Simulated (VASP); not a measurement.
# Yb3TlC (Pm-3m) in VASP: single point with PBE

Aim: the single point of Yb3TlC with PBE.

Program: VASP 6.6.1. These are calculated values, not measurements. Logs are shortened: lines on timing, memory, paths and dates and some standing lists are left out, and cuts for length are marked.

## (1) The cell of the first run

The structure is cubic, space group Pm-3m (No. 221). Conventional cell: a = 5.805 Å, b = 5.805 Å, c = 5.805 Å, α = 90.00°, β = 90.00°, γ = 90.00°. Within 3.8 Å of Yb (site symmetry 4/mmm) lie 2 Tl at 2.90 Å. Within 3.8 Å of Tl (site symmetry m-3m) lie 6 Yb at 2.90 Å. C (site symmetry m-3m) has 12 Yb at 4.10 Å and 8 Tl at 5.03 Å within 5.4 Å.

## (2) Single point, PBE

INCAR

```
PREC = Accurate ; ENCUT = 800
EDIFF = 1E-6 ; ISMEAR = -1
SIGMA = 0.1 ; LREAL = False
LASPH = True ; NELM = 300
ALGO = All ; ISIF = 2
LWAVE = False ; LCHARG = False
GGA = PE ; NBANDS = 52
GGA_COMPAT = False ; LMAXMIX = 6
ISEARCH = 1 ; KPAR = 4
```

KPOINTS

```
Automatic mesh
0
Gamma
  4 4 4
```

POSCAR

```
Yb3TlC
1.0
    5.8052674409      0.0000000000      0.0000000000
    0.0000000000      5.8052674409      0.0000000000
    0.0000000000      0.0000000000      5.8052674409
Yb Tl C
3 1 1
Direct
    0.0000000000      0.5000000000      0.5000000000
    0.5000000000      0.5000000000      0.0000000000
    0.5000000000      0.0000000000      0.5000000000
    0.5000000000      0.5000000000      0.5000000000
    0.0000000000      0.0000000000      0.0000000000
```

Potentials or basis: VASP PAW PBE potentials, release 64 (Yb, Tl_d, C).

Started as:

```
> cat potpaw_PBE.64/Yb/POTCAR potpaw_PBE.64/Tl_d/POTCAR potpaw_PBE.64/C/POTCAR > POTCAR
> mpirun -np 4 vasp_std > vasp.out
```

OUTCAR:

```text
PREC = Accurate
   ENCUT = 800
   EDIFF = 1E-6
   ISMEAR = -1
   LREAL = False
   LASPH = True
   NELM = 300
   ISIF = 2
   GGA = PE

 ion  position               nearest neighbor table
   1  0.000  0.500  0.500-   4 2.90   4 2.90
   2  0.500  0.500  0.000-   4 2.90   4 2.90
   3  0.500  0.000  0.500-   4 2.90   4 2.90
   4  0.500  0.500  0.500-   1 2.90   2 2.90   3 2.90   2 2.90   3 2.90   1 2.90
   5  0.000  0.000  0.000-

  LATTYP: Found a simple cubic cell.
 ALAT       =     5.8052674409

  Lattice vectors:

 A1 = (   5.8052674409,   0.0000000000,   0.0000000000)
 A2 = (   0.0000000000,   5.8052674409,   0.0000000000)
 A3 = (   0.0000000000,   0.0000000000,   5.8052674409)

Analysis of symmetry for initial positions (statically):
=====================================================================
 Subroutine PRICEL returns:
 Original cell was already a primitive cell.

 Routine SETGRP: Setting up the symmetry group for a
 simple cubic supercell.

 Subroutine GETGRP returns: Found 48 space group operations
 (whereof 48 operations were pure point group operations)
 out of a pool of 48 trial point group operations.

The static configuration has the point symmetry O_h .

Analysis of symmetry for dynamics (positions and initial velocities):
=====================================================================
 Subroutine PRICEL returns:
 Original cell was already a primitive cell.

 Routine SETGRP: Setting up the symmetry group for a
 simple cubic supercell.

 Subroutine GETGRP returns: Found 48 space group operations
 (whereof 48 operations were pure point group operations)
 out of a pool of 48 trial point group operations.

The dynamic configuration has the point symmetry O_h .

 Subroutine INISYM returns: Found 48 space group operations
 (whereof 48 operations are pure point group operations),
 and found     1 'primitive' translations

----------------------------------------------------------------------------------------

                                     Primitive cell

  volume of cell :     195.6441

  direct lattice vectors                    reciprocal lattice vectors
     5.805267441  0.000000000  0.000000000     0.172257353  0.000000000  0.000000000
     0.000000000  5.805267441  0.000000000     0.000000000  0.172257353  0.000000000
     0.000000000  0.000000000  5.805267441     0.000000000  0.000000000  0.172257353

  length of vectors
     5.805267441  5.805267441  5.805267441     0.172257353  0.172257353  0.172257353

  position of ions in fractional coordinates (direct lattice)
     0.000000000  0.500000000  0.500000000
     0.500000000  0.500000000  0.000000000
     0.500000000  0.000000000  0.500000000
     0.500000000  0.500000000  0.500000000
     0.000000000  0.000000000  0.000000000

  ion indices of the primitive-cell ions
   primitive index   ion index
                 1           1
                 2           2
                 3           3
                 4           4
                 5           5

----------------------------------------------------------------------------------------

 KPOINTS: Automatic mesh

Automatic generation of k-mesh.
 Grid dimensions read from file:
 generate k-points for:    4    4    4

 Generating k-lattice:

  Cartesian coordinates                     Fractional coordinates (reciprocal lattice)
     0.043064338  0.000000000  0.000000000     0.250000000  0.000000000  0.000000000
     0.000000000  0.043064338  0.000000000     0.000000000  0.250000000  0.000000000
     0.000000000  0.000000000  0.043064338     0.000000000  0.000000000  0.250000000

  Length of vectors
     0.043064338  0.043064338  0.043064338

  Shift w.r.t. Gamma in fractional coordinates (k-lattice)
     0.000000000  0.000000000  0.000000000

 Subroutine IBZKPT returns following result:
 ===========================================

 Found     10 irreducible k-points:

 Following reciprocal coordinates:
            Coordinates               Weight
  0.000000  0.000000  0.000000      1.000000
  0.250000  0.000000  0.000000      6.000000
  0.500000  0.000000  0.000000      3.000000
  0.250000  0.250000  0.000000     12.000000
  0.500000  0.250000  0.000000     12.000000
  0.500000  0.500000  0.000000      3.000000
  0.250000  0.250000  0.250000      8.000000
  0.500000  0.250000  0.250000     12.000000
  0.500000  0.500000  0.250000      6.000000
  0.500000  0.500000  0.500000      1.000000
   k-points           NKPTS =     10   k-points in BZ     NKDIM =     10   number of bands    NBANDS=     52
   number of dos      NEDOS =    301   number of ions     NIONS =      5
   total plane-waves  NPLWV = 157464
   dimension x,y,z NGX =    54 NGY =   54 NGZ =   54
   dimension x,y,z NGXF=   108 NGYF=  108 NGZF=  108
   ions per type =               3   1   1
   NGX,Y,Z   is equivalent  to a cutoff of  15.46, 15.46, 15.46 a.u.
   NGXF,Y,Z  is equivalent  to a cutoff of  30.93, 30.93, 30.93 a.u.
 SYSTEM =  unknown system
   PREC   = accura    normal or accurate (medium, high low for compatibility)
   ISTART =      0    job   : 0-new  1-cont  2-samecut
   ICHARG =      2    charge: 1-file 2-atom 10-const
   ISPIN  =      1    spin polarized calculation?
   LNONCOLLINEAR =      F non collinear calculations
   LSORBIT =      F    spin-orbit coupling
   LASPH  =      T    aspherical Exc in radial PAW
   ENCUT  =  800.0 eV  58.80 Ry    7.67 a.u.  13.39 13.39 13.39*2*pi/ulx,y,z
   NELM   =    300;   NELMIN=  2; NELMDL= -5     # of ELM steps
   EDIFF  = 0.1E-05   stopping-criterion for ELM
   LREAL  =      F    real-space projection
   EDIFFG = 0.1E-04   stopping-criterion for IOM
   NSW    =      0    number of steps for IOM
   IBRION =     -1    ionic relax: 0-MD 1-quasi-New 2-CG
   NFREE  =      0    steps in history (QN), initial steepest desc. (CG)
   ISIF   =      2    stress and relaxation
   ISYM   =      2    0-nonsym 1-usesym 2-fastsym
   POTIM  = 0.5000    time-step for ionic-motion
   TEBEG  =    0.0;   TEEND  =   0.0 temperature during run
   PSTRESS=    0.0 pullay stress
   NELECT =      89.0000    total number of electrons
   NUPDOWN=      -1.0000    fix difference up-down
   EMIN   =  10.00;   EMAX   =-10.00  energy-range for DOS
   EFERMI =   0.00;   METHOD = LEGACY
   ISMEAR =    -1;   SIGMA  =   0.10  broadening in eV -4-tet -1-fermi 0-gaus
   EFERMI_NEDOS =   21; number of points for ismear=-14 and -15
   IALGO  =     58    algorithm
   IMIX   =      4    mixing-type and parameters
     AMIX     =   0.40;   BMIX     =  1.00
     AMIX_MAG =   1.60;   BMIX_MAG =  1.00
  volume/ion in A,a.u.               =      39.13       264.05
  Fermi-wavevector in a.u.,A,eV,Ry     =   1.259068  2.379294 21.568674  1.585253
  Thomas-Fermi vector in A             =   2.392646
   LORBIT       =      0    0 simple, 1 ext, 2 COOP (PROOUT), +10 PAW based schemes
   GGA     = PE    functional components
   LHFCALC =     F    Hartree Fock is set to
   AEXX    =    0.0000 exact exchange contribution
   IVDW    =     0    specifies the selected vdW correction
   LEPSILON=     F    determine dielectric tensor
   LRPA    =     F    only Hartree local field effects (RPA)
 non-spin polarized calculation
  energy-cutoff  :      800.00
  volume of cell :      195.64
 maximum number of plane-waves:     10071
 NGX is ok and might be reduce to    54

 number of electron      89.0000026 magnetization

 Free energy of the ion-electron system (eV)
  ---------------------------------------------------
  ext. energy  EPLUGINS =         0.00000000
  ---------------------------------------------------
  free energy    TOTEN  =       -15.06572473 eV

  energy without entropy =      -14.57926740  energy(sigma->0) =      -14.82249606

 E-fermi :   0.9386     XC(G=0):  -8.2428

 val. band max:        0.9374321344   @ k =   0.5000   0.2500   0.2500
 cond. band min:       0.9440740121   @ k =   0.5000   0.0000   0.0000
 fundamental gap:      0.0066418777
 Fermi energy:         0.9385929303

 k-point     1 :       0.0000    0.0000    0.0000
  band No.  band energies     occupation
      1     -51.0415      2.00000
      2     -51.0379      2.00000
      3     -51.0379      2.00000
      4     -23.4466      2.00000
      5     -23.4466      2.00000
      6     -23.4466      2.00000
[... 44 lines left out ...]
     51       2.3361      0.00000
     52       2.3361      0.00000

 k-point     2 :       0.2500    0.0000    0.0000
  band No.  band energies     occupation
      1     -51.0410      2.00000
      2     -51.0382      2.00000
      3     -51.0379      2.00000
      4     -23.4414      2.00000
      5     -23.4403      2.00000
      6     -23.4403      2.00000
[... 44 lines left out ...]
     51       2.9982      0.00000
     52       3.4749      0.00000

 k-point     3 :       0.5000    0.0000    0.0000
  band No.  band energies     occupation
      1     -51.0403      2.00000
      2     -51.0389      2.00000
      3     -51.0378      2.00000
      4     -23.4318      2.00000
      5     -23.4318      2.00000
      6     -23.4279      2.00000
[... 44 lines left out ...]
     51       3.3367      0.00000
     52       3.4355      0.00000

 k-point     4 :       0.2500    0.2500    0.0000
  band No.  band energies     occupation
      1     -51.0406      2.00000
      2     -51.0384      2.00000
      3     -51.0381      2.00000
      4     -23.4514      2.00000
      5     -23.4335      2.00000
      6     -23.4253      2.00000
[... 44 lines left out ...]
     51       3.1312      0.00000
     52       3.6229      0.00000

 k-point     5 :       0.5000    0.2500    0.0000
  band No.  band energies     occupation
      1     -51.0399      2.00000
      2     -51.0389      2.00000
      3     -51.0382      2.00000
      4     -23.4529      2.00000
      5     -23.4292      2.00000
      6     -23.4237      2.00000
[... 44 lines left out ...]
     51       3.5487      0.00000
     52       3.9748      0.00000

 k-point     6 :       0.5000    0.5000    0.0000
  band No.  band energies     occupation
      1     -51.0391      2.00000
      2     -51.0389      2.00000
      3     -51.0389      2.00000
      4     -23.4663      2.00000
      5     -23.4386      2.00000
      6     -23.4058      2.00000
[... 44 lines left out ...]
     51       3.3818      0.00000
     52       3.6295      0.00000

 k-point     7 :       0.2500    0.2500    0.2500
  band No.  band energies     occupation
      1     -51.0402      2.00000
      2     -51.0384      2.00000
      3     -51.0384      2.00000
      4     -23.4635      2.00000
      5     -23.4263      2.00000
      6     -23.4263      2.00000
[... 44 lines left out ...]
     51       3.2700      0.00000
     52       3.6126      0.00000

 k-point     8 :       0.5000    0.2500    0.2500
  band No.  band energies     occupation
      1     -51.0396      2.00000
      2     -51.0389      2.00000
      3     -51.0384      2.00000
      4     -23.4717      2.00000
      5     -23.4303      2.00000
      6     -23.4275      2.00000
[... 44 lines left out ...]
     51       3.5908      0.00000
     52       3.8052      0.00000

 k-point     9 :       0.5000    0.5000    0.2500
  band No.  band energies     occupation
      1     -51.0390      2.00000
      2     -51.0389      2.00000
      3     -51.0389      2.00000
      4     -23.4866      2.00000
      5     -23.4385      2.00000
      6     -23.4288      2.00000
[... 44 lines left out ...]
     51       3.5894      0.00000
     52       3.7348      0.00000

 k-point    10 :       0.5000    0.5000    0.5000
  band No.  band energies     occupation
      1     -51.0389      2.00000
      2     -51.0389      2.00000
      3     -51.0389      2.00000
      4     -23.5043      2.00000
      5     -23.4385      2.00000
      6     -23.4385      2.00000
[... 44 lines left out ...]
     51       3.5989      0.00000
     52       3.9049      0.00000

------------------------ aborting loop because EDIFF is reached ----------------------------------------

  FORCE on cell =-STRESS in cart. coord.  units (eV):
  Direction    XX          YY          ZZ          XY          YZ          ZX
  --------------------------------------------------------------------------------------
  -------------------------------------------------------------------------------------
  Total       -0.2615302     -0.2615302     -0.2615302     -0.0000000     -0.0000000      0.0000000
  in kB       -2.1417353     -2.1417353     -2.1417353     -0.0000000     -0.0000000      0.0000000
  external PRESSURE =      -2.1417353 kB  Pullay stress =       0.0000000 kB

 VOLUME and BASIS-vectors are now :
 -----------------------------------------------------------------------------
  energy-cutoff  :      800.00
  volume of cell :      195.64
      direct lattice vectors                 reciprocal lattice vectors
     5.805267441  0.000000000  0.000000000     0.172257353  0.000000000  0.000000000
     0.000000000  5.805267441  0.000000000     0.000000000  0.172257353  0.000000000
     0.000000000  0.000000000  5.805267441     0.000000000  0.000000000  0.172257353

 POSITION                                       TOTAL-FORCE (eV/Angst)
 -----------------------------------------------------------------------------------
      0.00000      2.90263      2.90263         0.000000      0.000000      0.000000
      2.90263      2.90263      0.00000         0.000000      0.000000      0.000000
      2.90263      0.00000      2.90263         0.000000      0.000000      0.000000
      2.90263      2.90263      2.90263         0.000000      0.000000      0.000000
      0.00000      0.00000      0.00000         0.000000      0.000000      0.000000
 -----------------------------------------------------------------------------------
    total drift:                                0.000000      0.000000      0.000000

  FREE ENERGIE OF THE ION-ELECTRON SYSTEM (eV)
  ---------------------------------------------------
  free  energy   TOTEN  =       -15.0657247257 eV

  energy  without entropy=      -14.5791939612  energy(sigma->0) =      -14.82245934
```

It took 11 min on 4 MPI ranks of Intel Xeon Platinum 8259CL at 2.50GHz (Skylake/Cascade Lake), shared host; peak memory 0.68 GiB.

What came out:

| Quantity | Value |
| --- | --- |
| Free energy | -15.0657 eV |
| Pressure | -0.2 GPa |
| Band gap on the k mesh | zero (an odd number of electrons rules out a gap without spin polarisation) |

Levels at points of the mesh, in eV from the Fermi level:
| k point | band 40 | band 41 | band 42 | band 43 | band 44 | band 45 | band 46 | band 47 | band 48 | band 49 |
| --- | --- | --- | --- | --- | --- | --- | --- | --- | --- | --- |
| (0.00, 0.00, 0.00) | -0.45 | -0.45 | -0.21 | -0.21 | -0.21 | 0.55 | 0.56 | 1.12 | 1.12 | 1.14 |
| (0.50, 0.00, 0.00) | -0.46 | -0.46 | -0.46 | -0.09 | -0.09 | 0.01 | 0.01 | 1.46 | 1.67 | 1.72 |
| (0.50, 0.50, 0.00) | -0.46 | -0.46 | -0.45 | -0.36 | -0.08 | 0.02 | 0.02 | 1.37 | 1.61 | 2.14 |
| (0.50, 0.50, 0.50) | -0.45 | -0.45 | -0.45 | -0.45 | -0.37 | -0.37 | -0.37 | 1.70 | 2.38 | 2.43 |

Caveat: spin-orbit coupling is left out, which moves the levels of the heavy elements.
